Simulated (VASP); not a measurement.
# BiTe (R-3m) in VASP: relaxation of cell and atoms with PBE

Aim: the relaxation of cell and atoms of BiTe with PBE.

Everything below comes from runs of VASP 6.6.1. Logs are shortened: lines on timing, memory, paths and dates and some standing lists are left out, and cuts for length are marked.

### 1 The cell of the first run

Symmetry: R-3m, No. 166, trigonal system. Conventional cell: a = 4.845 Å, b = 4.845 Å, c = 9.952 Å, α = 90.00°, β = 90.00°, γ = 120.00°. Within 4.4 Å of Bi (site symmetry -3m) lie 6 Te at 3.25 Å and 6 Bi at 4.34 Å. Te (site symmetry -3m) has 6 Bi at 3.25 Å and 6 Te at 4.34 Å within 4.4 Å.

### 2 Relaxation of cell and atoms, PBE

File INCAR:

```
ALGO = Normal
EDIFF = 1E-7
EDIFFG = -0.01
ENCUT = 500
GGA = PE
GGA_COMPAT = F
IBRION = 2
ISIF = 3
ISMEAR = 1
LASPH = T
LCHARG = F
LREAL = F
LWAVE = F
NELM = 120
NELMIN = 4
NSW = 60
PREC = Accurate
SIGMA = 0.05
```

File KPOINTS:

```
k-points
0
Gamma
  5 5 5
```

File POSCAR:

```
BiTe
1.0
    4.3394060000      0.0000000000      0.0000000000
    1.6341910301      4.0199333465      0.0000000000
    1.6341910301      1.0997291888      3.8665824472
Bi Te
1 1
Direct
    0.5000000000      0.5000000000      0.5000000000
    0.0000000000      0.0000000000      0.0000000000
```

Potentials or basis: VASP PAW PBE potentials, release 64 (Bi_d, Te).

Launch:

```bash
$ cat potpaw_PBE.64/Bi_d/POTCAR potpaw_PBE.64/Te/POTCAR > POTCAR
$ mpirun -np 1 vasp_std > vasp.out
```

OUTCAR:

```text
EDIFF = 1E-7
   EDIFFG = -0.01
   ENCUT = 500
   GGA = PE
   IBRION = 2
   ISIF = 3
   ISMEAR = 1
   LASPH = T
   LREAL = F
   NELM = 120
   NELMIN = 4
   NSW = 60
   PREC = Accurate

 ion  position               nearest neighbor table
   1  0.500  0.500  0.500-   2 3.25   2 3.25   2 3.25   2 3.25   2 3.25   2 3.25
   2  0.000  0.000  0.000-   1 3.25   1 3.25   1 3.25   1 3.25   1 3.25   1 3.25

  LATTYP: Found a trigonal (rhomboedric) cell.
 ALAT       =     4.3394060000
 COS(alpha) =     0.3765932549

  Lattice vectors:

 A1 = (   4.3394060000,   0.0000000000,   0.0000000000)
 A2 = (   1.6341910301,   4.0199333465,   0.0000000000)
 A3 = (   1.6341910301,   1.0997291888,   3.8665824472)

Analysis of symmetry for initial positions (statically):
=====================================================================
 Subroutine PRICEL returns:
 Original cell was already a primitive cell.

 Routine SETGRP: Setting up the symmetry group for a
 trigonal (rhombohedral) supercell.

 Subroutine GETGRP returns: Found 12 space group operations
 (whereof 12 operations were pure point group operations)
 out of a pool of 12 trial point group operations.

The static configuration has the point symmetry D_3d.

Analysis of symmetry for dynamics (positions and initial velocities):
=====================================================================
 Subroutine PRICEL returns:
 Original cell was already a primitive cell.

 Routine SETGRP: Setting up the symmetry group for a
 trigonal (rhombohedral) supercell.

 Subroutine GETGRP returns: Found 12 space group operations
 (whereof 12 operations were pure point group operations)
 out of a pool of 12 trial point group operations.

The dynamic configuration has the point symmetry D_3d.

 Subroutine INISYM returns: Found 12 space group operations
 (whereof 12 operations are pure point group operations),
 and found     1 'primitive' translations

----------------------------------------------------------------------------------------

                                     Primitive cell

  volume of cell :      67.4491

  direct lattice vectors                    reciprocal lattice vectors
     4.339406000  0.000000000  0.000000000     0.230446287 -0.093681467 -0.070752147
     1.634191030  4.019933347  0.000000000     0.000000000  0.248760343 -0.070752147
     1.634191030  1.099729189  3.866582447     0.000000000  0.000000000  0.258626323

  length of vectors
     4.339406000  4.339406000  4.339406000     0.258626323  0.258626323  0.258626323

  position of ions in fractional coordinates (direct lattice)
     0.500000000  0.500000000  0.500000000
     0.000000000  0.000000000  0.000000000

  ion indices of the primitive-cell ions
   primitive index   ion index
                 1           1
                 2           2

----------------------------------------------------------------------------------------

 KPOINTS: k-points

Automatic generation of k-mesh.
 Grid dimensions read from file:
 generate k-points for:    5    5    5

 Generating k-lattice:

  Cartesian coordinates                     Fractional coordinates (reciprocal lattice)
     0.046089257 -0.018736293 -0.014150429     0.200000000  0.000000000  0.000000000
     0.000000000  0.049752069 -0.014150429     0.000000000  0.200000000  0.000000000
     0.000000000  0.000000000  0.051725265     0.000000000  0.000000000  0.200000000

  Length of vectors
     0.051725265  0.051725265  0.051725265

  Shift w.r.t. Gamma in fractional coordinates (k-lattice)
     0.000000000  0.000000000  0.000000000

 Subroutine IBZKPT returns following result:
 ===========================================

 Found     19 irreducible k-points:

 Following reciprocal coordinates:
            Coordinates               Weight
  0.000000  0.000000  0.000000      1.000000
  0.200000  0.000000  0.000000      6.000000
  0.400000  0.000000  0.000000      6.000000
  0.200000  0.200000  0.000000      6.000000
  0.400000  0.200000  0.000000     12.000000
 -0.400000  0.200000  0.000000     12.000000
[... 11 lines left out ...]
  0.400000  0.400000  0.400000      2.000000
 -0.400000  0.400000  0.400000      6.000000
   k-points           NKPTS =     19   k-points in BZ     NKDIM =     19   number of bands    NBANDS=     14
   number of dos      NEDOS =    301   number of ions     NIONS =      2
   total plane-waves  NPLWV =  32768
   dimension x,y,z NGX =    32 NGY =   32 NGZ =   32
   dimension x,y,z NGXF=    64 NGYF=   64 NGZF=   64
   ions per type =               1   1
   NGX,Y,Z   is equivalent  to a cutoff of  12.26, 12.26, 12.26 a.u.
   NGXF,Y,Z  is equivalent  to a cutoff of  24.52, 24.52, 24.52 a.u.
 SYSTEM =  unknown system
   PREC   = accura    normal or accurate (medium, high low for compatibility)
   ISTART =      0    job   : 0-new  1-cont  2-samecut
   ICHARG =      2    charge: 1-file 2-atom 10-const
   ISPIN  =      1    spin polarized calculation?
   LNONCOLLINEAR =      F non collinear calculations
   LSORBIT =      F    spin-orbit coupling
   LASPH  =      T    aspherical Exc in radial PAW
   ENCUT  =  500.0 eV  36.75 Ry    6.06 a.u.   7.91  7.91  7.91*2*pi/ulx,y,z
   NELM   =    120;   NELMIN=  4; NELMDL= -5     # of ELM steps
   EDIFF  = 0.1E-06   stopping-criterion for ELM
   LREAL  =      F    real-space projection
   EDIFFG = -.1E-01   stopping-criterion for IOM
   NSW    =     60    number of steps for IOM
   IBRION =      2    ionic relax: 0-MD 1-quasi-New 2-CG
   NFREE  =      1    steps in history (QN), initial steepest desc. (CG)
   ISIF   =      3    stress and relaxation
   ISYM   =      2    0-nonsym 1-usesym 2-fastsym
   POTIM  = 0.5000    time-step for ionic-motion
   TEBEG  =    0.0;   TEEND  =   0.0 temperature during run
   PSTRESS=    0.0 pullay stress
   NELECT =      21.0000    total number of electrons
   NUPDOWN=      -1.0000    fix difference up-down
   EMIN   =  10.00;   EMAX   =-10.00  energy-range for DOS
   EFERMI =   0.00;   METHOD = LEGACY
   ISMEAR =     1;   SIGMA  =   0.05  broadening in eV -4-tet -1-fermi 0-gaus
   EFERMI_NEDOS =   21; number of points for ismear=-14 and -15
   IALGO  =     38    algorithm
   IMIX   =      4    mixing-type and parameters
     AMIX     =   0.40;   BMIX     =  1.00
     AMIX_MAG =   1.60;   BMIX_MAG =  1.00
  volume/ion in A,a.u.               =      33.72       227.58
  Fermi-wavevector in a.u.,A,eV,Ry     =   1.109573  2.096789 16.750836  1.231152
  Thomas-Fermi vector in A             =   2.246114
   LORBIT       =      0    0 simple, 1 ext, 2 COOP (PROOUT), +10 PAW based schemes
   GGA     = PE    functional components
   LHFCALC =     F    Hartree Fock is set to
   AEXX    =    0.0000 exact exchange contribution
   IVDW    =     0    specifies the selected vdW correction
   LEPSILON=     F    determine dielectric tensor
   LRPA    =     F    only Hartree local field effects (RPA)
 conjugate gradient relaxation of ions
 non-spin polarized calculation
 Methfessel and Paxton  Order N= 1 SIGMA  =   0.05
  energy-cutoff  :      500.00
  volume of cell :       67.45
 maximum number of plane-waves:      1723
   NGX = 15   NGY = 15   NGZ = 15

--------------------------------------- Ionic step        1  -------------------------------------------

 number of electron      20.9999996 magnetization

 Free energy of the ion-electron system (eV)
  ---------------------------------------------------
  ext. energy  EPLUGINS =         0.00000000
  ---------------------------------------------------
  free energy    TOTEN  =        -7.17169024 eV

  energy without entropy =       -7.17021678  energy(sigma->0) =       -7.17119909

------------------------ aborting loop because EDIFF is reached ----------------------------------------

  FORCE on cell =-STRESS in cart. coord.  units (eV):
  Direction    XX          YY          ZZ          XY          YZ          ZX
  --------------------------------------------------------------------------------------
  -------------------------------------------------------------------------------------
  Total       -0.0164897     -0.0303829     -0.0353232      0.0170880      0.0086848      0.0129056
  in kB       -0.3916930     -0.7217119     -0.8390617      0.4059055      0.2062974      0.3065567
  external PRESSURE =      -0.6508222 kB  Pullay stress =       0.0000000 kB
[... 89 lines left out ...]
  FREE ENERGIE OF THE ION-ELECTRON SYSTEM (eV)
  ---------------------------------------------------
  free  energy   TOTEN  =        -7.1717250163 eV

  energy  without entropy=       -7.1701912051  energy(sigma->0) =       -7.17121375

[... ionic steps 4 to 11 ...]

--------------------------------------- Ionic step       12  -------------------------------------------

 number of electron      21.0000004 magnetization

------------------------ aborting loop because EDIFF is reached ----------------------------------------

  FORCE on cell =-STRESS in cart. coord.  units (eV):
  Direction    XX          YY          ZZ          XY          YZ          ZX
  --------------------------------------------------------------------------------------
  -------------------------------------------------------------------------------------
  Total        0.0157447      0.0247305      0.0279257     -0.0110520     -0.0056171     -0.0083470
  in kB        0.3727328      0.5854582      0.6611002     -0.2616408     -0.1329763     -0.1976020
  external PRESSURE =       0.5397637 kB  Pullay stress =       0.0000000 kB
[... 57 lines left out ...]
  energy  without entropy=       -7.1731207489  energy(sigma->0) =       -7.17332235

--------------------------------------- Ionic step       14  -------------------------------------------

 number of electron      21.0000004 magnetization

 Free energy of the ion-electron system (eV)
  ---------------------------------------------------
  ext. energy  EPLUGINS =         0.00000000
  ---------------------------------------------------
  free energy    TOTEN  =        -7.17343812 eV

  energy without entropy =       -7.17307712  energy(sigma->0) =       -7.17331779

 E-fermi :   6.5597     XC(G=0):  -9.4518

 val. band max:        6.5234774270   @ k =  -0.2000   0.2000  -0.0000
 cond. band min:       6.5615982007   @ k =   0.2000   0.2000   0.0000
 fundamental gap:      0.0381207736
 Fermi energy:         6.5597437526

 k-point     1 :       0.0000    0.0000    0.0000
  band No.  band energies     occupation
      1     -16.5645      2.00000
      2     -16.5645      2.00000
      3     -16.5598      2.00000
      4     -16.5598      2.00000
      5     -16.5490      2.00000
      6      -6.8515      2.00000
      7      -1.6150      2.00000
      8       3.7659      2.00000
      9       3.7659      2.00000
     10       4.8668      2.00000
     11       8.5270      0.00000
     12       9.0410      0.00000
     13       9.0410      0.00000
     14      10.8040      0.00000
[... 333 lines left out ...]
  FREE ENERGIE OF THE ION-ELECTRON SYSTEM (eV)
  ---------------------------------------------------
  free  energy   TOTEN  =        -7.1734381162 eV

  energy  without entropy=       -7.1730771243  energy(sigma->0) =       -7.17331779

 reached required accuracy - stopping structural energy minimisation
```

Run time: 1.9 min. Hardware: 1 thread of Intel Xeon 8481C, shared host; peak memory 0.2 GiB.

Results:

```yaml
Free_energy: -7.1734 eV
Relaxed_volume: 33.87 Å³/atom
Relaxed_cell: a = 4.384 Å, b = 4.384 Å, c = 4.384 Å, α = 66.35°, β = 66.35°, γ = 66.35°
Space_group_after_relaxing_to_0.1_Å: R-3m (No. 166)
Energy_gained_by_relaxing: 0.9 meV/atom
Ionic_steps: 14
Pressure_after_relaxing: 0.0 GPa
Band_gap_on_the_k_mesh: zero (an odd number of electrons rules out a gap without spin polarisation)
```

Step by step:
```
step  energy change (eV)  largest force (eV/Å)  pressure (GPa)  volume (Å³)
   1              0.0000                0.0000           -0.07        67.45
   2              0.0000                0.0000            0.04        67.32
   3              0.0000                0.0000            0.03        67.33
   4             -0.0001                0.0000            0.04        67.34
   5             -0.0002                0.0000            0.06        67.37
   6             -0.0006                0.0000            0.09        67.43
   7             -0.0016                0.0000            0.11        67.53
   8              0.0008                0.0000            0.22        67.71
   9             -0.0017                0.0000            0.12        67.57
  10             -0.0017                0.0000            0.08        67.64
  11             -0.0017                0.0000            0.05        67.69
  12             -0.0017                0.0000            0.05        67.68
  13             -0.0017                0.0000            0.04        67.69
  14             -0.0017                0.0000            0.00        67.74
```

Final structure:
```
Bi Te
1.0
     4.38326    0.05812    0.04390
     1.70455    4.03867    0.04390
     1.70455    1.14708    3.87260
Bi Te
1 1
Cartesian
  3.8962 2.6219 1.9802
  0.0000 0.0000 0.0000
```

Levels at points of the mesh, in eV from the Fermi level:
```
           k point  band 8  band 9  band 10  band 11  band 12  band 13
(0.00, 0.00, 0.00)   -2.79   -2.79    -1.69     1.97     2.48     2.48
```

Caveat: spin-orbit coupling is left out, which moves the levels of the heavy elements; an odd number of electrons without spin polarisation forces a metal; a magnetic or distorted state may lie lower.

The gap in the log of VASP goes by the Fermi energy; the results here count the filled bands.